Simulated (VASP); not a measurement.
# GaN in VASP: single point with PBEsol

Aim: the single point of GaN with PBEsol.

Everything below comes from runs of VASP 6.6.1. Logs are shortened: lines on timing, memory, paths and dates and some standing lists are left out, and cuts for length are marked.

## (1) The cell of the first run

The cell holds a slab with vacuum, 2 atoms: a = 3.175 Å, b = 3.175 Å, c = 21.320 Å, α = 90.00°, β = 90.00°, γ = 120.00°.

## (2) Single point, PBEsol

Input file INCAR:

```
SYSTEM = GaN
PREC     = Accurate       ! precision mode
ENCUT    = 520            ! plane-wave cutoff, eV
EDIFF    = 1E-6           ! SCF threshold, eV
ISMEAR   = 0              ! smearing method
SIGMA    = 0.04           ! smearing width, eV
LREAL    = .FALSE.        ! projectors in reciprocal space
LASPH    = .TRUE.         ! aspherical terms in the spheres
NELM     = 120            ! most SCF steps
ALGO     = Normal         ! electronic algorithm
ISIF     = 2              ! what is computed and relaxed
LWAVE    = .FALSE.        ! write WAVECAR
LCHARG   = .FALSE.        ! write CHGCAR
LDIPOL   = .TRUE.       
IDIPOL   = 3            
DIPOL    = 0.5 0.5 0.647
GGA      = PS             ! functional
NBANDS   = 16             ! bands
GGA_COMPAT= .FALSE.      
NELMDL   = -8
```

Input file KPOINTS:

```
Automatic mesh
0
G
  12 12 1
  0 0 0
```

Input file POSCAR:

```
GaN
1.0
    3.1754230042      0.0000000000      0.0000000000
   -1.5877115021      2.7499969894      0.0000000000
    0.0000000000      0.0000000000     21.3200000000
Ga N
1 1
Direct
    0.3333333333      0.6666666667      0.6461596605
    0.0000000000      0.0000000000      0.6468633532
```

Potentials or basis: VASP PAW PBE potentials, release 64 (Ga_d, N).

Run with:

```
$ cat potpaw_PBE.64/Ga_d/POTCAR potpaw_PBE.64/N/POTCAR > POTCAR
$ mpirun -np 1 vasp_std > vasp.out
```

OUTCAR:

```text
SYSTEM = GaN
   PREC = Accurate
   ENCUT = 520
   EDIFF = 1E-6
   ISMEAR = 0
   LREAL = .FALSE.
   LASPH = .TRUE.
   NELM = 120
   ISIF = 2
   GGA = PS
   NELMDL = -8

 ion  position               nearest neighbor table
   1  0.333  0.667  0.646-   2 1.83   2 1.83   2 1.83
   2  0.000  0.000  0.647-   1 1.83   1 1.83   1 1.83

  LATTYP: Found a hexagonal cell.
 ALAT       =     3.1754230042
 C/A-ratio  =     6.7140661171

  Lattice vectors:

 A1 = (   3.1754230042,   0.0000000000,   0.0000000000)
 A2 = (  -1.5877115021,   2.7499969894,   0.0000000000)
 A3 = (   0.0000000000,   0.0000000000,  21.3200000000)

Analysis of symmetry for initial positions (statically):
=====================================================================
 Subroutine PRICEL returns:
 Original cell was already a primitive cell.

 Routine SETGRP: Setting up the symmetry group for a
 hexagonal supercell.

 Subroutine GETGRP returns: Found  6 space group operations
 (whereof  6 operations were pure point group operations)
 out of a pool of 24 trial point group operations.

The static configuration has the point symmetry C_3v.

Analysis of symmetry for dynamics (positions and initial velocities):
=====================================================================
 Subroutine PRICEL returns:
 Original cell was already a primitive cell.

 Routine SETGRP: Setting up the symmetry group for a
 hexagonal supercell.

 Subroutine GETGRP returns: Found  6 space group operations
 (whereof  6 operations were pure point group operations)
 out of a pool of 24 trial point group operations.

The dynamic configuration has the point symmetry C_3v.

 Subroutine INISYM returns: Found  6 space group operations
 (whereof  6 operations are pure point group operations),
 and found     1 'primitive' translations

----------------------------------------------------------------------------------------

                                     Primitive cell

  volume of cell :     186.1748

  direct lattice vectors                    reciprocal lattice vectors
     3.175423004  0.000000000  0.000000000     0.314918673  0.181818381  0.000000000
    -1.587711502  2.749996989  0.000000000     0.000000000  0.363636762  0.000000000
     0.000000000  0.000000000 21.320000000     0.000000000  0.000000000  0.046904315

  length of vectors
     3.175423004  3.175423004 21.320000000     0.363636762  0.363636762  0.046904315

  position of ions in fractional coordinates (direct lattice)
     0.333333333  0.666666667  0.646159660
     0.000000000  0.000000000  0.646863353

  ion indices of the primitive-cell ions
   primitive index   ion index
                 1           1
                 2           2

----------------------------------------------------------------------------------------

 KPOINTS: Automatic mesh

Automatic generation of k-mesh.
 Grid dimensions read from file:
 generate k-points for:   12   12    1

 Generating k-lattice:

  Cartesian coordinates                     Fractional coordinates (reciprocal lattice)
     0.026243223  0.015151532  0.000000000     0.083333333 -0.000000000  0.000000000
     0.000000000  0.030303063  0.000000000     0.000000000  0.083333333  0.000000000
     0.000000000  0.000000000  0.046904315     0.000000000  0.000000000  1.000000000

  Length of vectors
     0.030303063  0.030303063  0.046904315

  Shift w.r.t. Gamma in fractional coordinates (k-lattice)
     0.000000000  0.000000000  0.000000000

 Subroutine IBZKPT returns following result:
 ===========================================

 Found     19 irreducible k-points:

 Following reciprocal coordinates:
            Coordinates               Weight
  0.000000  0.000000  0.000000      1.000000
  0.083333  0.000000  0.000000      6.000000
  0.166667  0.000000  0.000000      6.000000
  0.250000  0.000000  0.000000      6.000000
  0.333333  0.000000  0.000000      6.000000
  0.416667  0.000000  0.000000      6.000000
[... 11 lines left out ...]
  0.333333  0.250000  0.000000     12.000000
  0.333333  0.333333  0.000000      2.000000
   k-points           NKPTS =     19   k-points in BZ     NKDIM =     19   number of bands    NBANDS=     16
   number of dos      NEDOS =    301   number of ions     NIONS =      2
   total plane-waves  NPLWV =  92160
   dimension x,y,z NGX =    24 NGY =   24 NGZ =  160
   dimension x,y,z NGXF=    48 NGYF=   48 NGZF=  320
   ions per type =               1   1
   NGX,Y,Z   is equivalent  to a cutoff of  12.56, 12.56, 12.48 a.u.
   NGXF,Y,Z  is equivalent  to a cutoff of  25.13, 25.13, 24.95 a.u.
 SYSTEM =  GaN
   PREC   = accura    normal or accurate (medium, high low for compatibility)
   ISTART =      0    job   : 0-new  1-cont  2-samecut
   ICHARG =      2    charge: 1-file 2-atom 10-const
   ISPIN  =      1    spin polarized calculation?
   LNONCOLLINEAR =      F non collinear calculations
   LSORBIT =      F    spin-orbit coupling
   LASPH  =      T    aspherical Exc in radial PAW
   ENCUT  =  520.0 eV  38.22 Ry    6.18 a.u.   5.90  5.90 39.64*2*pi/ulx,y,z
   NELM   =    120;   NELMIN=  2; NELMDL= -8     # of ELM steps
   EDIFF  = 0.1E-05   stopping-criterion for ELM
   LREAL  =      F    real-space projection
   EDIFFG = 0.1E-04   stopping-criterion for IOM
   NSW    =      0    number of steps for IOM
   IBRION =     -1    ionic relax: 0-MD 1-quasi-New 2-CG
   NFREE  =      0    steps in history (QN), initial steepest desc. (CG)
   ISIF   =      2    stress and relaxation
   ISYM   =      2    0-nonsym 1-usesym 2-fastsym
   POTIM  = 0.5000    time-step for ionic-motion
   TEBEG  =    0.0;   TEEND  =   0.0 temperature during run
   PSTRESS=    0.0 pullay stress
   NELECT =      18.0000    total number of electrons
   NUPDOWN=      -1.0000    fix difference up-down
   EMIN   =  10.00;   EMAX   =-10.00  energy-range for DOS
   EFERMI =   0.00;   METHOD = LEGACY
   ISMEAR =     0;   SIGMA  =   0.04  broadening in eV -4-tet -1-fermi 0-gaus
   EFERMI_NEDOS =   21; number of points for ismear=-14 and -15
   IALGO  =     38    algorithm
   IMIX   =      4    mixing-type and parameters
     AMIX     =   0.40;   BMIX     =  1.00
     AMIX_MAG =   1.60;   BMIX_MAG =  1.00
  volume/ion in A,a.u.               =      93.09       628.18
  Fermi-wavevector in a.u.,A,eV,Ry     =   0.751378  1.419899  7.681433  0.564569
  Thomas-Fermi vector in A             =   1.848346
   LORBIT       =      0    0 simple, 1 ext, 2 COOP (PROOUT), +10 PAW based schemes
   GGA     = PS    functional components
   LHFCALC =     F    Hartree Fock is set to
   AEXX    =    0.0000 exact exchange contribution
   IVDW    =     0    specifies the selected vdW correction
   LEPSILON=     F    determine dielectric tensor
   LRPA    =     F    only Hartree local field effects (RPA)
 non-spin polarized calculation
 Gauss-broadening in eV      SIGMA  =   0.04
  energy-cutoff  :      520.00
  volume of cell :      186.17
 maximum number of plane-waves:      5038
 NGX is ok and might be reduce to    24
   NGX = 11   NGY = 11   NGZ = 79

 number of electron      18.0000002 magnetization

 dipolmoment           0.000000      0.000000      0.004352 electrons x Angstroem

 Free energy of the ion-electron system (eV)
  ---------------------------------------------------
  ext. energy  EPLUGINS =         0.00000000
  ---------------------------------------------------
  free energy    TOTEN  =       -12.25468181 eV

  energy without entropy =      -12.25468181  energy(sigma->0) =      -12.25468181

 E-fermi :  -3.9323     XC(G=0):  -2.0918

 val. band max:       -4.1362043586   @ k =   0.3333   0.3333   0.0000
 cond. band min:      -1.7604079863   @ k =   0.0000   0.0000   0.0000
 fundamental gap:      2.3757963723
 Fermi energy:        -3.9322685230

 k-point     1 :       0.0000    0.0000    0.0000
  band No.  band energies     occupation
      1     -19.5230      2.00000
      2     -17.4457      2.00000
      3     -17.4457      2.00000
      4     -17.1454      2.00000
      5     -17.1454      2.00000
      6     -16.4881      2.00000
[... 8 lines left out ...]
     15       3.0215      0.00000
     16       3.3622      0.00000

 k-point     2 :       0.0833    0.0000    0.0000
  band No.  band energies     occupation
      1     -19.4650      2.00000
      2     -17.4482      2.00000
      3     -17.4240      2.00000
      4     -17.1551      2.00000
      5     -17.1468      2.00000
      6     -16.4530      2.00000
[... 8 lines left out ...]
     15       3.1801      0.00000
     16       3.4303      0.00000

 k-point     3 :       0.1667    0.0000    0.0000
  band No.  band energies     occupation
      1     -19.3104      2.00000
      2     -17.4474      2.00000
      3     -17.3638      2.00000
      4     -17.1813      2.00000
      5     -17.1506      2.00000
      6     -16.3417      2.00000
[... 8 lines left out ...]
     15       3.6151      0.00000
     16       3.6337      0.00000

 k-point     4 :       0.2500    0.0000    0.0000
  band No.  band energies     occupation
      1     -19.1137      2.00000
      2     -17.4274      2.00000
      3     -17.2791      2.00000
      4     -17.2161      2.00000
      5     -17.1557      2.00000
      6     -16.1355      2.00000
[... 8 lines left out ...]
     15       3.9885      0.00000
     16       4.1584      0.00000
[... 229 lines left out ...]
 k-point    17 :       0.2500    0.2500    0.0000
  band No.  band energies     occupation
      1     -18.7835      2.00000
      2     -17.3963      2.00000
      3     -17.2617      2.00000
      4     -17.1875      2.00000
      5     -17.1203      2.00000
      6     -15.2837      2.00000
[... 8 lines left out ...]
     15       5.6033      0.00000
     16       5.7015      0.00000

 k-point    18 :       0.3333    0.2500    0.0000
  band No.  band energies     occupation
      1     -18.7334      2.00000
      2     -17.3825      2.00000
      3     -17.2660      2.00000
      4     -17.1970      2.00000
      5     -17.1077      2.00000
      6     -15.0118      2.00000
[... 8 lines left out ...]
     15       6.4880      0.00000
     16       6.5977      0.00000

 k-point    19 :       0.3333    0.3333    0.0000
  band No.  band energies     occupation
      1     -18.7122      2.00000
      2     -17.3841      2.00000
      3     -17.2631      2.00000
      4     -17.2048      2.00000
      5     -17.1076      2.00000
      6     -14.8985      2.00000
[... 8 lines left out ...]
     15       7.2963      0.00000
     16       7.6484      0.00000

------------------------ aborting loop because EDIFF is reached ----------------------------------------

 vacuum level on the upper side and lower side of the slab       (xc-potential included)        -0.056        -0.148

  FORCE on cell =-STRESS in cart. coord.  units (eV):
  Direction    XX          YY          ZZ          XY          YZ          ZX
  --------------------------------------------------------------------------------------
  -------------------------------------------------------------------------------------
  Total        0.1422352      0.1422352     -0.0153757      0.0000000     -0.0000000     -0.0000000
  in kB        1.2240428      1.2240428     -0.1323200      0.0000000     -0.0000000     -0.0000000
  external PRESSURE =       0.7719219 kB  Pullay stress =       0.0000000 kB

 VOLUME and BASIS-vectors are now :
 -----------------------------------------------------------------------------
  energy-cutoff  :      520.00
  volume of cell :      186.17
      direct lattice vectors                 reciprocal lattice vectors
     3.175423004  0.000000000  0.000000000     0.314918673  0.181818381  0.000000000
    -1.587711502  2.749996989  0.000000000     0.000000000  0.363636762  0.000000000
     0.000000000  0.000000000 21.320000000     0.000000000  0.000000000  0.046904315

 POSITION                                       TOTAL-FORCE (eV/Angst)
 -----------------------------------------------------------------------------------
     -0.00000      1.83333     13.77612         0.000000      0.000000      0.056167
      0.00000      0.00000     13.79113        -0.000000     -0.000000     -0.056167
 -----------------------------------------------------------------------------------
    total drift:                               -0.000006      0.000004     -0.000664

  FREE ENERGIE OF THE ION-ELECTRON SYSTEM (eV)
  ---------------------------------------------------
  free  energy   TOTEN  =       -12.2546818069 eV

  energy  without entropy=      -12.2546818069  energy(sigma->0) =      -12.25468181

 vacuum level on the upper side and lower side of the slab         1.166         1.075
```

Wall time 72 s (1 thread of Intel Xeon Platinum 8488C (Sapphire Rapids), shared host); peak memory 0.29 GiB.

What came out:

* Free energy: -12.2547 eV
* Largest force: 0.056 eV/Å
* Band gap on the k mesh: 2.38 eV (least direct gap 2.61 eV)

Forces on the atoms (eV/Å):
```
Ga   0.000  0.000  0.056
N    0.000  0.000 -0.056
```

Levels at points of the mesh, in eV from the valence-band top:
```
           k point  band 5  band 6  band 7  band 8  band 9  band 10  band 11  band 12  band 13  band 14
(0.00, 0.00, 0.00)  -13.01  -12.35   -2.71   -0.24   -0.24     2.38     4.93     5.24     5.71     6.08
(0.50, 0.00, 0.00)  -12.96  -11.16   -6.22   -2.12   -0.36     4.79     5.42     8.43     9.46     9.75
```

Caveat: the PAW data sets were made with another functional, which shifts forces and pressure a little.
